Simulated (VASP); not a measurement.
## Al: single point with PBE

Crystal: Al.

```xyz
2
Lattice="1.4094 0.8137 4.7979 -1.4094 0.8137 4.7979 0.0000 -1.6274 4.7979" Properties=species:S:1:pos:R:3 pbc="T T T"
Al    0.0000    0.0000    0.0000
Al    0.0000    0.0000    7.1969
```

```
Program             : VASP 6.6.1
Task                : single point
Functional          : PBE
Potentials or basis : VASP PAW PBE potentials, release 64 (Al)
Cutoff              : 520 eV
k mesh              : 6 × 6 × 6
Occupations         : gaussian, width 0.1 eV
Spin                : no spin polarisation
```

| Property | Result |
| --- | --- |
| Pressure | 0.0 GPa |
| Band gap on the k mesh | zero (band 3 reaches 10.69 eV, above the bottom of band 4 at 6.35 eV) |

Stress tensor (GPa, compression positive):
```
 0.13  0.00  0.00
 0.00  0.13  0.00
 0.00  0.00 -0.13
```

Levels at points of the mesh, in eV from the Fermi level:
```
           k point  band 1  band 2  band 3  band 4  band 5  band 6
(0.00, 0.00, 0.00)  -11.12   -4.87   -4.78   11.74   11.93   11.93
(0.50, 0.00, 0.00)   -4.89   -4.89   -0.81   -0.81    3.34    3.34
(0.50, 0.50, 0.00)   -4.51   -4.19   -2.91   -1.58    5.13    5.23
(0.50, 0.50, 0.50)   -9.52   -9.52    2.70    2.70   11.52   11.52
```

Run time: 26 s on 1 thread of Intel(R) Xeon(R) Platinum 8259CL CPU @ 2.50GHz (Skylake/Cascade Lake), with other jobs on the host, peak memory 0.21 GiB.

Caveat: the k points lie up to 0.44 Å⁻¹ apart.
